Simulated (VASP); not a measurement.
Here is a VASP 6.6.1 calculation.

The input INCAR:

```
SYSTEM = ZnSe
PREC = Accurate
ENCUT = 500
EDIFF = 1E-6
ISMEAR = 0
SIGMA = 0.01
LREAL = .False.
LASPH = .True.
NELM = 120
ALGO = Normal
ISIF = 2
LWAVE = .False.
LCHARG = .False.
GGA = B5
ALDAX = 1.0
AGGAX = 1.0
AGGAC = 1.0
ALDAC = 0.0
NBANDS = 26
GGA_COMPAT = .False.
```

File KPOINTS:

```
Automatic mesh
0
Gamma
  4 4 3
  0 0 0
```

File POSCAR:

```
ZnSe
1.0
    4.1077020000      0.0000000000      0.0000000000
    0.0000000000      4.1077020000      0.0000000000
    0.0000000000      0.0000000000      6.0703500000
Zn Se
2 2
Direct
    0.0000000000      0.0000000000      0.0000000000
    0.5000000000      0.5000000000      0.0000000000
    0.0000000000      0.5000000000      0.2462800000
    0.5000000000      0.0000000000      0.7537200000
```

Potentials or basis: VASP PAW PBE potentials, release 64 (Zn, Se).

Command:

```console
$ cat potpaw_PBE.64/Zn/POTCAR potpaw_PBE.64/Se/POTCAR > POTCAR
$ mpirun -np 1 vasp_std > vasp.out
```

Task: What does it give for the pressure?

Result: 3.1 GPa.

Task: Estimate the band gap on the k mesh.

Result: 1.82 eV.

Task: Predict the largest force.

Result: 0.260 eV/Å.

Forces on the atoms (eV/Å):
```
Zn   0.000  0.000  0.000
Zn   0.000  0.000  0.000
Se   0.000  0.000  0.260
Se   0.000  0.000 -0.260
```

Caveat: the cell stands under pressure; the PAW data sets were made with another functional, which shifts forces and pressure a little. A k mesh can miss the band edges.

Time and hardware: the BLYP single point behind this (4 atoms in its input) needed 39 s of wall time on one MPI rank of AMD EPYC 7R13 (Zen 3). The host was shared with other jobs.
